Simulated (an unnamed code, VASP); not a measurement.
CoO in VASP and in the unnamed code

```xyz
4
Lattice="3.1976 0.0000 0.0000 -1.5988 2.7692 0.0000 0.0000 0.0000 5.2287" Properties=species:S:1:pos:R:3 pbc="T T T"
Co    0.0000    1.8462    2.6319
Co    0.0000    0.0000    0.0182
O     0.0000    1.8462    4.5571
O     0.0000    0.0000    1.9430
```

Alike in both runs: task single point; functional PBE; k mesh 8 × 8 × 5; occupations fermi-dirac, width 0.05 eV; collinear spin; fixed moment 0 μB.

|  | VASP | unnamed code |
| --- | --- | --- |
| version | VASP 6.6.1 | unnamed code |
| potentials or method | VASP PAW PBE potentials, release 64 (Co_sv, O) | unnamed-code PAW |
| plane-wave cutoff (eV) | 700 | 420 |
| valence electrons in the cell | 46 | 46 |

|  | VASP | unnamed code | unnamed code less VASP |
| --- | --- | --- | --- |
| pressure (GPa) | -15.5 | -14.9 | +0.59 |
| traceless stress, the component that is largest in VASP (GPa) | 5.23 | 5.27 | +0.031 |
| rms of the force components (eV/Å) | 0.074 | 0.073 | -0.0006 |

Atom by atom the forces differ by 0.001 eV/Å (rms over components). The functional is the same, so the differences come from potentials, cutoffs and numerics.

How long it took:

- unnamed code: 8.1 s of wall time on 2 threads of an Arm Neoverse N1, started by `dft run input.yaml --threads 2 --pin off --max-ram 5632MiB --backend cpu --events-out ev --progress --plain --runs-dir out`.

Each run was timed once on a host shared with other jobs, which can slow it. A time includes anything else that the run computed. The unnamed code was a development build.
